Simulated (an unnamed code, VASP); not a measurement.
# In in VASP and in the unnamed code

POSCAR

```
In
1.0
   -1.9061989848      1.9061989848      1.9061989848
    1.9061989848     -1.9061989848      1.9061989848
    1.9061989848      1.9061989848     -1.9061989848
In
1
Direct
    0.0000000000      0.0000000000      0.0000000000
```

INCAR.step1

```
SYSTEM = In
ALGO = Normal ; EDIFF = 1E-5
ENCUT = 400 ; GGA = PE
GGA_COMPAT = .False. ; ISIF = 2
ISMEAR = 0 ; LASPH = .True.
LCHARG = .False. ; LREAL = .False.
LWAVE = .True. ; NBANDS = 12
NELM = 120 ; PREC = Accurate
SIGMA = 0.05
```

Contents of INCAR.step2:

```
SYSTEM = In
ALGO = Normal ; EDIFF = 1E-6
ENCUT = 400 ; GGA = PE
GGA_COMPAT = .False. ; HFSCREEN = 0.2079
ISIF = 2 ; ISMEAR = 0
ISTART = 1 ; LASPH = .True.
LCHARG = .False. ; LHFCALC = .True.
LREAL = .False. ; LWAVE = .False.
NBANDS = 12 ; NELM = 120
PREC = Accurate ; PRECFOCK = Normal
SIGMA = 0.05
```

Contents of KPOINTS:

```
k-points
0
Gamma
  8 8 8
  0 0 0
```

Input for the unnamed code:

```yaml
crystal:
  lattice:
    - [-1.9061989848, 1.9061989848, 1.9061989848]
    - [1.9061989848, -1.9061989848, 1.9061989848]
    - [1.9061989848, 1.9061989848, -1.9061989848]
  atoms:
    - { symbol: In, position: [0.0, 0.0, 0.0] }
basis:
  ecutwfc: 600
  ecutrho_ratio: 5
kpoints:
  mp_grid: { grid: [8, 8, 8] }
hamiltonian:
  xc: hse06
scf:
  occupations: { method: gaussian, width: 0.05 }
output:
  forces: true
  stress: true
  eigenvalues: true
```

Alike in both runs: task single point; functional HSE06; k mesh 8 × 8 × 8; occupations gaussian, width 0.05 eV; no spin polarisation.

|  | VASP | unnamed code |
| --- | --- | --- |
| version | VASP 6.6.1 | unnamed code |
| potentials or method | VASP PAW PBE potentials, release 64 (In_d) | scalar-relativistic, plane waves, PAW |
| plane-wave cutoff (eV) | 400 | 600 |
| valence electrons in the cell | 13 | 13 |

```tsv
	VASP	unnamed code	unnamed code less VASP
pressure (GPa)	-1.2	-0.8	+0.41
```

The unnamed code's warnings: filled band counts differ across k points, stress exchange threshold loose, stress scf threshold loose.
